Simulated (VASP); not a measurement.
# Fe (Pm-3n) in VASP: notebook

The runs below take Fe through single point, with LDA.

Everything below comes from runs of VASP 6.6.1. Logs are shortened: lines on timing, memory, paths and dates and some standing lists are left out, and cuts for length are marked.

## Step 1: The cell of the first run

The structure is cubic, space group Pm-3n (No. 223). Conventional cell: a = 4.281 Å, b = 4.281 Å, c = 4.281 Å, α = 90.00°, β = 90.00°, γ = 90.00°. Within 3.2 Å of Fe (site symmetry m-3) lie 12 Fe at 2.39 Å. Fe (site symmetry -4m2) has 14 Fe at 2.14 to 2.62 Å within 2.8 Å.

## Step 2: Single point, LDA

File INCAR:

```
SYSTEM = Fe
PREC = Accurate
ENCUT = 520
EDIFF = 1E-6
ISMEAR = -1
SIGMA = 0.1
LREAL = .False.
LASPH = .True.
NELM = 100
ALGO = Normal
ISIF = 2
LWAVE = .False.
LCHARG = .False.
GGA = CA
NBANDS = 42
```

File KPOINTS:

```
Automatic mesh
0
Gamma
  6 6 6
  0 0 0
```

File POSCAR:

```
Fe
1.0
    4.2810571043      0.0000000000      0.0000000000
    0.0000000000      4.2810571043      0.0000000000
    0.0000000000      0.0000000000      4.2810571043
Fe
8
Direct
    0.0000000000      1.0000000000      0.0000000000
    0.5000000000      0.5000000000      0.5000000000
    0.2500000000      0.0000000000      0.5000000000
    0.7500000000      0.0000000000      0.5000000000
    0.5000000000      0.2500000000      0.0000000000
    0.5000000000      0.7500000000      0.0000000000
    1.0000000000      0.5000000000      0.2500000000
    1.0000000000      0.5000000000      0.7500000000
```

Potentials or basis: VASP PAW LDA potentials, release 64 (Fe).

Launch:

```sh
> cat potpaw_LDA.64/Fe/POTCAR > POTCAR
> mpirun -np 1 vasp_std > vasp.out
```

OUTCAR:

```text
SYSTEM = Fe
   PREC = Accurate
   ENCUT = 520
   EDIFF = 1E-6
   ISMEAR = -1
   LREAL = .False.
   LASPH = .True.
   NELM = 100
   ISIF = 2
   GGA = CA

 ion  position               nearest neighbor table
   1  0.000  0.000  0.000-   3 2.39   4 2.39   5 2.39   6 2.39   7 2.39   8 2.39   3 2.39   4 2.39
                             7 2.39   8 2.39   5 2.39   6 2.39
   2  0.500  0.500  0.500-   3 2.39   4 2.39   5 2.39   6 2.39   7 2.39   8 2.39   5 2.39   6 2.39
                             3 2.39   4 2.39   7 2.39   8 2.39
   3  0.250  0.000  0.500-   4 2.14   4 2.14   1 2.39   1 2.39   2 2.39   2 2.39   5 2.62   6 2.62
                             6 2.62   5 2.62   8 2.62   7 2.62   8 2.62   7 2.62
   4  0.750  0.000  0.500-   3 2.14   3 2.14   1 2.39   1 2.39   2 2.39   2 2.39   5 2.62   6 2.62
                             6 2.62   5 2.62   8 2.62   7 2.62   8 2.62   7 2.62
   5  0.500  0.250  0.000-   6 2.14   6 2.14   1 2.39   2 2.39   2 2.39   1 2.39   3 2.62   4 2.62
                             3 2.62   4 2.62   8 2.62   7 2.62   7 2.62   8 2.62
   6  0.500  0.750  0.000-   5 2.14   5 2.14   1 2.39   2 2.39   2 2.39   1 2.39   3 2.62   4 2.62
                             3 2.62   4 2.62   8 2.62   7 2.62   7 2.62   8 2.62
   7  0.000  0.500  0.250-   8 2.14   8 2.14   1 2.39   2 2.39   1 2.39   2 2.39   3 2.62   4 2.62
                             5 2.62   3 2.62   4 2.62   6 2.62   5 2.62   6 2.62
   8  0.000  0.500  0.750-   7 2.14   7 2.14   1 2.39   2 2.39   1 2.39   2 2.39   3 2.62   4 2.62
                             5 2.62   3 2.62   4 2.62   6 2.62   5 2.62   6 2.62

  LATTYP: Found a simple cubic cell.
 ALAT       =     4.2810571043

  Lattice vectors:

 A1 = (   4.2810571043,   0.0000000000,   0.0000000000)
 A2 = (   0.0000000000,   4.2810571043,   0.0000000000)
 A3 = (   0.0000000000,   0.0000000000,   4.2810571043)

Analysis of symmetry for initial positions (statically):
=====================================================================
 Subroutine PRICEL returns:
 Original cell was already a primitive cell.

 Routine SETGRP: Setting up the symmetry group for a
 simple cubic supercell.

 Subroutine GETGRP returns: Found 48 space group operations
 (whereof 24 operations were pure point group operations)
 out of a pool of 48 trial point group operations.

The static configuration has the point symmetry T_h .
 The point group associated with its full space group is O_h .

Analysis of symmetry for dynamics (positions and initial velocities):
=====================================================================
 Subroutine PRICEL returns:
 Original cell was already a primitive cell.

 Routine SETGRP: Setting up the symmetry group for a
 simple cubic supercell.

 Subroutine GETGRP returns: Found 48 space group operations
 (whereof 24 operations were pure point group operations)
 out of a pool of 48 trial point group operations.

The dynamic configuration has the point symmetry T_h .
 The point group associated with its full space group is O_h .

 Subroutine INISYM returns: Found 48 space group operations
 (whereof 24 operations are pure point group operations),
 and found     1 'primitive' translations

----------------------------------------------------------------------------------------

                                     Primitive cell

  volume of cell :      78.4609

  direct lattice vectors                    reciprocal lattice vectors
     4.281057104  0.000000000  0.000000000     0.233587167  0.000000000  0.000000000
     0.000000000  4.281057104  0.000000000     0.000000000  0.233587167  0.000000000
     0.000000000  0.000000000  4.281057104     0.000000000  0.000000000  0.233587167

  length of vectors
     4.281057104  4.281057104  4.281057104     0.233587167  0.233587167  0.233587167

  position of ions in fractional coordinates (direct lattice)
     0.000000000  0.000000000  0.000000000
     0.500000000  0.500000000  0.500000000
     0.250000000  0.000000000  0.500000000
     0.750000000  0.000000000  0.500000000
     0.500000000  0.250000000  0.000000000
     0.500000000  0.750000000  0.000000000
     0.000000000  0.500000000  0.250000000
     0.000000000  0.500000000  0.750000000

  ion indices of the primitive-cell ions
   primitive index   ion index
                 1           1
                 2           2
                 3           3
                 4           4
                 5           5
                 6           6
                 7           7
                 8           8

----------------------------------------------------------------------------------------

 KPOINTS: Automatic mesh

Automatic generation of k-mesh.
 Grid dimensions read from file:
 generate k-points for:    6    6    6

 Generating k-lattice:

  Cartesian coordinates                     Fractional coordinates (reciprocal lattice)
     0.038931194  0.000000000  0.000000000     0.166666667  0.000000000  0.000000000
     0.000000000  0.038931194  0.000000000     0.000000000  0.166666667  0.000000000
     0.000000000  0.000000000  0.038931194     0.000000000  0.000000000  0.166666667

  Length of vectors
     0.038931194  0.038931194  0.038931194

  Shift w.r.t. Gamma in fractional coordinates (k-lattice)
     0.000000000  0.000000000  0.000000000

 Subroutine IBZKPT returns following result:
 ===========================================

 Found     20 irreducible k-points:

 Following reciprocal coordinates:
            Coordinates               Weight
  0.000000  0.000000  0.000000      1.000000
  0.166667  0.000000  0.000000      6.000000
  0.333333  0.000000  0.000000      6.000000
  0.500000  0.000000  0.000000      3.000000
  0.166667  0.166667  0.000000     12.000000
  0.333333  0.166667  0.000000     24.000000
[... 12 lines left out ...]
  0.500000  0.500000  0.333333      6.000000
  0.500000  0.500000  0.500000      1.000000
   k-points           NKPTS =     20   k-points in BZ     NKDIM =     20   number of bands    NBANDS=     42
   number of dos      NEDOS =    301   number of ions     NIONS =      8
   total plane-waves  NPLWV =  32768
   dimension x,y,z NGX =    32 NGY =   32 NGZ =   32
   dimension x,y,z NGXF=    64 NGYF=   64 NGZF=   64
   ions per type =               8
   NGX,Y,Z   is equivalent  to a cutoff of  12.43, 12.43, 12.43 a.u.
   NGXF,Y,Z  is equivalent  to a cutoff of  24.85, 24.85, 24.85 a.u.
 SYSTEM =  Fe
   PREC   = accura    normal or accurate (medium, high low for compatibility)
   ISTART =      0    job   : 0-new  1-cont  2-samecut
   ICHARG =      2    charge: 1-file 2-atom 10-const
   ISPIN  =      1    spin polarized calculation?
   LNONCOLLINEAR =      F non collinear calculations
   LSORBIT =      F    spin-orbit coupling
   LASPH  =      T    aspherical Exc in radial PAW
   ENCUT  =  520.0 eV  38.22 Ry    6.18 a.u.   7.96  7.96  7.96*2*pi/ulx,y,z
   NELM   =    100;   NELMIN=  2; NELMDL= -5     # of ELM steps
   EDIFF  = 0.1E-05   stopping-criterion for ELM
   LREAL  =      F    real-space projection
   EDIFFG = 0.1E-04   stopping-criterion for IOM
   NSW    =      0    number of steps for IOM
   IBRION =     -1    ionic relax: 0-MD 1-quasi-New 2-CG
   NFREE  =      0    steps in history (QN), initial steepest desc. (CG)
   ISIF   =      2    stress and relaxation
   ISYM   =      2    0-nonsym 1-usesym 2-fastsym
   POTIM  = 0.5000    time-step for ionic-motion
   TEBEG  =    0.0;   TEEND  =   0.0 temperature during run
   PSTRESS=    0.0 pullay stress
   NELECT =      64.0000    total number of electrons
   NUPDOWN=      -1.0000    fix difference up-down
   EMIN   =  10.00;   EMAX   =-10.00  energy-range for DOS
   EFERMI =   0.00;   METHOD = LEGACY
   ISMEAR =    -1;   SIGMA  =   0.10  broadening in eV -4-tet -1-fermi 0-gaus
   EFERMI_NEDOS =   21; number of points for ismear=-14 and -15
   IALGO  =     38    algorithm
   IMIX   =      4    mixing-type and parameters
     AMIX     =   0.40;   BMIX     =  1.00
     AMIX_MAG =   1.60;   BMIX_MAG =  1.00
  volume/ion in A,a.u.               =       9.81        66.19
  Fermi-wavevector in a.u.,A,eV,Ry     =   1.529621  2.890564 31.834096  2.339740
  Thomas-Fermi vector in A             =   2.637217
   LORBIT       =      0    0 simple, 1 ext, 2 COOP (PROOUT), +10 PAW based schemes
   GGA     = CA    functional components
   LHFCALC =     F    Hartree Fock is set to
   AEXX    =    0.0000 exact exchange contribution
   IVDW    =     0    specifies the selected vdW correction
   LEPSILON=     F    determine dielectric tensor
   LRPA    =     F    only Hartree local field effects (RPA)
 non-spin polarized calculation
  energy-cutoff  :      520.00
  volume of cell :       78.46
 maximum number of plane-waves:      2176
 NGX is ok and might be reduce to    32
   NGX = 15   NGY = 15   NGZ = 15

 number of electron      64.0000096 magnetization

 Free energy of the ion-electron system (eV)
  ---------------------------------------------------
  ext. energy  EPLUGINS =         0.00000000
  ---------------------------------------------------
  free energy    TOTEN  =       -73.45104027 eV

  energy without entropy =      -72.89374056  energy(sigma->0) =      -73.17239042

 E-fermi :   7.3775     XC(G=0): -14.2821

 val. band max:        7.3661390343   @ k =   0.3333   0.3333   0.1667
 cond. band min:       7.3804671371   @ k =   0.5000   0.5000   0.3333
 fundamental gap:      0.0143281029
 Fermi energy:         7.3774510703

 k-point     1 :       0.0000    0.0000    0.0000
  band No.  band energies     occupation
      1      -1.8495      2.00000
      2       2.1178      2.00000
      3       2.1178      2.00000
      4       2.9837      2.00000
      5       3.0423      2.00000
      6       3.0423      2.00000
[... 34 lines left out ...]
     41       8.3162      0.00017
     42      10.0982      0.00000
[... 814 lines left out ...]
      2       2.4217      2.00000
      3       2.4217      2.00000
      4       2.4217      2.00000
      5       2.4217      2.00000
      6       2.4217      2.00000
[... 34 lines left out ...]
     41       9.0786      0.00000
     42       9.0786      0.00000

------------------------ aborting loop because EDIFF is reached ----------------------------------------

  FORCE on cell =-STRESS in cart. coord.  units (eV):
  Direction    XX          YY          ZZ          XY          YZ          ZX
  --------------------------------------------------------------------------------------
  -------------------------------------------------------------------------------------
  Total       -0.1974419     -0.1974419     -0.1974419      0.0000000     -0.0000000     -0.0000000
  in kB       -4.0317809     -4.0317809     -4.0317809      0.0000000     -0.0000000     -0.0000000
  external PRESSURE =      -4.0317809 kB  Pullay stress =       0.0000000 kB

 VOLUME and BASIS-vectors are now :
 -----------------------------------------------------------------------------
  energy-cutoff  :      520.00
  volume of cell :       78.46
      direct lattice vectors                 reciprocal lattice vectors
     4.281057104  0.000000000  0.000000000     0.233587167  0.000000000  0.000000000
     0.000000000  4.281057104  0.000000000     0.000000000  0.233587167  0.000000000
     0.000000000  0.000000000  4.281057104     0.000000000  0.000000000  0.233587167

 POSITION                                       TOTAL-FORCE (eV/Angst)
 -----------------------------------------------------------------------------------
      0.00000      0.00000      0.00000         0.000000      0.000000     -0.000000
      2.14053      2.14053      2.14053         0.000000      0.000000     -0.000000
      1.07026      0.00000      2.14053         0.000000     -0.000000     -0.000000
      3.21079      0.00000      2.14053        -0.000000     -0.000000      0.000000
      2.14053      1.07026      0.00000         0.000000     -0.000000      0.000000
      2.14053      3.21079      0.00000        -0.000000      0.000000     -0.000000
      0.00000      2.14053      1.07026         0.000000      0.000000     -0.000000
      0.00000      2.14053      3.21079         0.000000     -0.000000      0.000000
 -----------------------------------------------------------------------------------
    total drift:                                0.000000     -0.000000      0.000000

  FREE ENERGIE OF THE ION-ELECTRON SYSTEM (eV)
  ---------------------------------------------------
  free  energy   TOTEN  =       -73.4510402715 eV

  energy  without entropy=      -72.8937405637  energy(sigma->0) =      -73.17239042
```

It took 72 s on 1 thread of Intel Xeon Platinum 8559C (Emerald Rapids), shared host; peak memory 0.17 GiB.

What came out:

```yaml
Free_energy: -73.4510 eV
Pressure: -0.4 GPa
Band_gap_on_the_k_mesh: zero (bands 32 and 33 overlap by 0.63 eV)
```

Caveat: the run has no spin polarisation. Spin polarisation is off, so any magnetic state and its effect on volume and gap are missing.

## Step 3: Single point, LDA

File INCAR:

```
PREC     = Accurate       # precision mode
ENCUT    = 520            # plane-wave cutoff, eV
EDIFF    = 1E-7           # SCF threshold, eV
ISMEAR   = -1             # smearing method
SIGMA    = 0.1            # smearing width, eV
LREAL    = False          # projectors in reciprocal space
LASPH    = True           # aspherical terms in the spheres
NELM     = 60             # most SCF steps
ALGO     = Normal         # electronic algorithm
ISIF     = 2              # what is computed and relaxed
LWAVE    = False          # write WAVECAR
LCHARG   = True           # write CHGCAR
GGA      = CA             # functional
LELF     = True           # ELF
LVHAR    = True         
NBANDS   = 42             # bands
```

File KPOINTS:

```
Automatic mesh
0
Gamma
  8 8 8
```

POSCAR is that of step 2.

Potentials or basis: VASP PAW LDA potentials, release 64 (Fe).

Launch:

```sh
> cat potpaw_LDA.64/Fe/POTCAR > POTCAR
> mpirun -np 1 vasp_std > vasp.out
```

Wall time 2.2 min (1 thread of Intel Xeon Platinum 8559C (Emerald Rapids), shared host); peak memory 0.2 GiB.

The run converged. Its results:

| Property | Result |
| --- | --- |
| Free energy | -73.4852 eV |
| Pressure | -0.5 GPa |
| Band gap on the k mesh | zero (bands 32 and 33 overlap by 0.63 eV) |

Levels at points of the mesh, in eV from the Fermi level:
```tsv
k point	band 28	band 29	band 30	band 31	band 32	band 33	band 34	band 35	band 36	band 37
(0.00, 0.00, 0.00)	-0.53	-0.39	-0.39	-0.39	-0.21	-0.21	0.23	0.23	0.61	0.61
(0.50, 0.00, 0.00)	-0.90	-0.70	-0.70	-0.15	-0.15	0.29	0.29	0.29	0.29	0.40
(0.50, 0.50, 0.00)	-0.60	-0.31	-0.12	-0.12	-0.01	-0.01	0.06	0.33	0.33	0.50
(0.50, 0.50, 0.50)	-0.66	-0.66	-0.66	0.43	0.43	0.43	0.43	0.43	0.43	0.53
```

Caveat: the run has no spin polarisation. Spin polarisation is off, so any magnetic state and its effect on volume and gap are missing.
